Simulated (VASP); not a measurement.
# W2Se (P6_3mc) in VASP: single point with PBE

Aim: the single point of W2Se with PBE.

Everything below comes from runs of VASP 6.6.1. Logs are shortened: lines on timing, memory, paths and dates and some standing lists are left out, and cuts for length are marked.

### 1 The cell of the first run

The structure is hexagonal, space group P6_3mc (No. 186). The conventional cell has a = 3.178 Å, b = 3.178 Å, c = 12.662 Å, α = 90.00°, β = 90.00°, γ = 120.00°. W (site symmetry 3m) has 9 W at 2.58 to 3.18 Å and 1 Se at 2.64 Å within 3.4 Å. Within 3.4 Å of W (site symmetry 3m) lie 9 W at 2.58 to 3.18 Å and 3 Se at 2.63 Å. Within 3.5 Å of Se (site symmetry 3m) lie 4 W at 2.63 to 2.64 Å and 6 Se at 3.18 Å.

The cell was generated, and may not be a known phase.

### 2 Single point, PBE

INCAR

```
PREC = Accurate ; ENCUT = 500
EDIFF = 1E-6 ; ISMEAR = 0
SIGMA = 0.1 ; LREAL = F
LASPH = T ; NELM = 120
ALGO = Normal ; ISIF = 2
LWAVE = F ; LCHARG = F
GGA = PE ; NBANDS = 43
GGA_COMPAT = F
```

KPOINTS

```
regular mesh
0
Gamma
  6 6 2
```

POSCAR

```
W2Se
1.0
    3.1776524728      0.0000000000      0.0000000000
   -1.5888262364      2.7519277659      0.0000000000
    0.0000000000      0.0000000000     12.6624054023
W Se
4 2
Direct
    0.0000000000      0.0000000000      0.5864516169
    0.0000000000      0.0000000000      0.0864516169
    0.3333333333      0.6666666667      0.7295169682
    0.6666666667      0.3333333333      0.2295169682
    0.0000000000      0.0000000000      0.3778759849
    0.0000000000      0.0000000000      0.8778759849
```

Potentials or basis: VASP PAW PBE potentials, release 64 (W_sv, Se).

On the command line:

```sh
> cat potpaw_PBE.64/W_sv/POTCAR potpaw_PBE.64/Se/POTCAR > POTCAR
> mpirun -np 1 vasp_std > vasp.out
```

OUTCAR:

```text
PREC = Accurate
   ENCUT = 500
   EDIFF = 1E-6
   ISMEAR = 0
   LREAL = F
   LASPH = T
   NELM = 120
   ISIF = 2
   GGA = PE

 ion  position               nearest neighbor table
   1  0.000  0.000  0.586-   3 2.58   3 2.58   3 2.58   5 2.64
   2  0.000  0.000  0.086-   4 2.58   4 2.58   4 2.58   6 2.64
   3  0.333  0.667  0.730-   1 2.58   1 2.58   1 2.58   6 2.63   6 2.63   6 2.63
   4  0.667  0.333  0.230-   2 2.58   2 2.58   2 2.58   5 2.63   5 2.63   5 2.63
   5  0.000  0.000  0.378-   4 2.63   4 2.63   4 2.63   1 2.64
   6  0.000  0.000  0.878-   3 2.63   3 2.63   3 2.63   2 2.64

  LATTYP: Found a hexagonal cell.
 ALAT       =     3.1776524728
 C/A-ratio  =     3.9848301571

  Lattice vectors:

 A1 = (   3.1776524728,   0.0000000000,   0.0000000000)
 A2 = (  -1.5888262364,   2.7519277659,   0.0000000000)
 A3 = (   0.0000000000,   0.0000000000,  12.6624054023)

Analysis of symmetry for initial positions (statically):
=====================================================================
 Subroutine PRICEL returns:
 Original cell was already a primitive cell.

 Routine SETGRP: Setting up the symmetry group for a
 hexagonal supercell.

 Subroutine GETGRP returns: Found 12 space group operations
 (whereof  6 operations were pure point group operations)
 out of a pool of 24 trial point group operations.

The static configuration has the point symmetry C_3v.
 The point group associated with its full space group is C_6v.

Analysis of symmetry for dynamics (positions and initial velocities):
=====================================================================
 Subroutine PRICEL returns:
 Original cell was already a primitive cell.

 Routine SETGRP: Setting up the symmetry group for a
 hexagonal supercell.

 Subroutine GETGRP returns: Found 12 space group operations
 (whereof  6 operations were pure point group operations)
 out of a pool of 24 trial point group operations.

The dynamic configuration has the point symmetry C_3v.
 The point group associated with its full space group is C_6v.

 Subroutine INISYM returns: Found 12 space group operations
 (whereof  6 operations are pure point group operations),
 and found     1 'primitive' translations

----------------------------------------------------------------------------------------

                                     Primitive cell

[... 88 lines left out ...]
   LREAL  =      F    real-space projection
   EDIFFG = 0.1E-04   stopping-criterion for IOM
   NSW    =      0    number of steps for IOM
   IBRION =     -1    ionic relax: 0-MD 1-quasi-New 2-CG
   NFREE  =      0    steps in history (QN), initial steepest desc. (CG)
   ISIF   =      2    stress and relaxation
   ISYM   =      2    0-nonsym 1-usesym 2-fastsym
   POTIM  = 0.5000    time-step for ionic-motion
   TEBEG  =    0.0;   TEEND  =   0.0 temperature during run
   PSTRESS=    0.0 pullay stress
   NELECT =      68.0000    total number of electrons
   NUPDOWN=      -1.0000    fix difference up-down
   EMIN   =  10.00;   EMAX   =-10.00  energy-range for DOS
   EFERMI =   0.00;   METHOD = LEGACY
   ISMEAR =     0;   SIGMA  =   0.10  broadening in eV -4-tet -1-fermi 0-gaus
   EFERMI_NEDOS =   21; number of points for ismear=-14 and -15
   IALGO  =     38    algorithm
   IMIX   =      4    mixing-type and parameters
     AMIX     =   0.40;   BMIX     =  1.00
     AMIX_MAG =   1.60;   BMIX_MAG =  1.00
  volume/ion in A,a.u.               =      18.45       124.54
  Fermi-wavevector in a.u.,A,eV,Ry     =   1.391526  2.629602 26.345559  1.936344
  Thomas-Fermi vector in A             =   2.515356
   LORBIT       =      0    0 simple, 1 ext, 2 COOP (PROOUT), +10 PAW based schemes
   GGA     = PE    functional components
   LHFCALC =     F    Hartree Fock is set to
   AEXX    =    0.0000 exact exchange contribution
   IVDW    =     0    specifies the selected vdW correction
   LEPSILON=     F    determine dielectric tensor
   LRPA    =     F    only Hartree local field effects (RPA)
 non-spin polarized calculation
 Gauss-broadening in eV      SIGMA  =   0.10
  energy-cutoff  :      500.00
  volume of cell :      110.73
 maximum number of plane-waves:      2844
 NGX is ok and might be reduce to    24

 number of electron      67.9999996 magnetization

 Free energy of the ion-electron system (eV)
  ---------------------------------------------------
  ext. energy  EPLUGINS =         0.00000000
  ---------------------------------------------------
  free energy    TOTEN  =       -56.59299242 eV

  energy without entropy =      -56.58071768  energy(sigma->0) =      -56.58685505

 E-fermi :   8.5045     XC(G=0): -12.0327

 val. band max:        8.4095115250   @ k =   0.3333   0.0000   0.0000
 cond. band min:       8.5124658932   @ k =   0.1667   0.0000   0.0000
 fundamental gap:      0.1029543682
 Fermi energy:         8.5044550182

 k-point     1 :       0.0000    0.0000    0.0000
  band No.  band energies     occupation
      1     -65.7139      2.00000
      2     -65.7139      2.00000
      3     -65.3693      2.00000
      4     -65.3692      2.00000
      5     -30.2970      2.00000
      6     -30.2939      2.00000
[... 633 lines left out ...]
     42      11.2992      0.00000
     43      12.2648      0.00000

------------------------ aborting loop because EDIFF is reached ----------------------------------------

  FORCE on cell =-STRESS in cart. coord.  units (eV):
  Direction    XX          YY          ZZ          XY          YZ          ZX
  --------------------------------------------------------------------------------------
  -------------------------------------------------------------------------------------
  Total        0.3826848      0.3826848      0.5212434      0.0000000      0.0000000      0.0000000
  in kB        5.5372242      5.5372242      7.5420860      0.0000000      0.0000000      0.0000000
  external PRESSURE =       6.2055115 kB  Pullay stress =       0.0000000 kB

 VOLUME and BASIS-vectors are now :
 -----------------------------------------------------------------------------
  energy-cutoff  :      500.00
  volume of cell :      110.73
      direct lattice vectors                 reciprocal lattice vectors
     3.177652473  0.000000000  0.000000000     0.314697724  0.181690816  0.000000000
    -1.588826236  2.751927766  0.000000000     0.000000000  0.363381631  0.000000000
     0.000000000  0.000000000 12.662405402     0.000000000  0.000000000  0.078973936

 POSITION                                       TOTAL-FORCE (eV/Angst)
 -----------------------------------------------------------------------------------
      0.00000      0.00000      7.42589        -0.000000      0.000000     -0.003209
      0.00000      0.00000      1.09469        -0.000000      0.000000     -0.003209
     -0.00000      1.83462      9.23744         0.000000      0.000000      0.000083
      1.58883      0.91731      2.90624        -0.000000     -0.000000      0.000083
      0.00000      0.00000      4.78482        -0.000000      0.000000      0.003126
      0.00000      0.00000     11.11602         0.000000      0.000000      0.003126
 -----------------------------------------------------------------------------------
    total drift:                                0.000000      0.000000     -0.000557

  FREE ENERGIE OF THE ION-ELECTRON SYSTEM (eV)
  ---------------------------------------------------
  free  energy   TOTEN  =       -56.5929924153 eV

  energy  without entropy=      -56.5807176821  energy(sigma->0) =      -56.58685505
```

OSZICAR:

```text
N       E                     dE             d eps       ncg     rms          rms(c)
DAV:   1     0.835346804176E+03    0.83535E+03   -0.38200E+04  1204   0.167E+03
DAV:   2    -0.592454983657E+01   -0.84127E+03   -0.81927E+03  1278   0.524E+02
DAV:   3    -0.575668407765E+02   -0.51642E+02   -0.49713E+02  1442   0.122E+02
DAV:   4    -0.592772036071E+02   -0.17104E+01   -0.16811E+01  1448   0.204E+01
DAV:   5    -0.593123920271E+02   -0.35188E-01   -0.35095E-01  1504   0.295E+00    0.370E+01
DAV:   6    -0.570281223502E+02    0.22843E+01   -0.41790E+00  1323   0.136E+01    0.149E+01
DAV:   7    -0.566062002296E+02    0.42192E+00   -0.21634E+00  1384   0.807E+00    0.164E+00
DAV:   8    -0.566080165423E+02   -0.18163E-02   -0.26223E-01  1557   0.423E+00    0.101E+00
DAV:   9    -0.565962092807E+02    0.11807E-01   -0.12366E-01  1585   0.296E+00    0.417E-01
DAV:  10    -0.565930959828E+02    0.31133E-02   -0.17585E-02  1572   0.119E+00    0.159E-01
DAV:  11    -0.565929806018E+02    0.11538E-03   -0.19367E-03  1409   0.328E-01    0.868E-02
DAV:  12    -0.565929952585E+02   -0.14657E-04   -0.18593E-04  1362   0.936E-02    0.233E-02
DAV:  13    -0.565929940740E+02    0.11845E-05   -0.15500E-05  1492   0.257E-02    0.608E-03
DAV:  14    -0.565929925008E+02    0.15732E-05   -0.17741E-06   839   0.101E-02    0.202E-03
DAV:  15    -0.565929924153E+02    0.85516E-07   -0.50239E-07   716   0.510E-03
   1 F= -.56592992E+02 E0= -.56586855E+02  d E =-.122747E-01
```

It took 77 s on 1 thread of Intel Xeon (Emerald Rapids), shared host; peak memory 0.24 GiB.

Results:

```yaml
Free_energy: -56.5930 eV
Pressure: 0.6 GPa
Largest_force: 0.003 eV/Å
Band_gap_on_the_k_mesh: zero (bands 34 and 35 overlap by 0.36 eV)
```

Forces on the atoms (eV/Å):
```
W    0.000  0.000 -0.003
W    0.000  0.000 -0.003
W    0.000  0.000  0.000
W    0.000  0.000  0.000
Se   0.000  0.000  0.003
Se   0.000  0.000  0.003
```

Levels at points of the mesh, in eV from the Fermi level:
| k point | band 30 | band 31 | band 32 | band 33 | band 34 | band 35 | band 36 | band 37 | band 38 | band 39 |
| --- | --- | --- | --- | --- | --- | --- | --- | --- | --- | --- |
| (0.00, 0.00, 0.00) | -1.91 | -1.82 | -1.82 | 0.06 | 0.06 | 0.51 | 0.51 | 1.76 | 1.83 | 2.34 |
| (0.50, 0.00, 0.00) | -2.36 | -0.99 | -0.61 | 0.11 | 0.11 | 0.93 | 1.03 | 2.37 | 2.40 | 2.45 |
| (0.00, 0.00, 0.50) | -1.86 | -1.86 | -1.86 | 0.27 | 0.27 | 0.27 | 0.27 | 1.77 | 1.77 | 2.69 |
| (0.50, 0.00, 0.50) | -2.39 | -0.47 | -0.47 | -0.27 | -0.27 | 0.92 | 0.92 | 2.38 | 2.38 | 2.78 |

Caveat: the k points lie up to 0.38 Å⁻¹ apart; spin-orbit coupling is left out, which moves the levels of the heavy elements.

The gap in the log of VASP goes by the Fermi energy; the results here count the filled bands.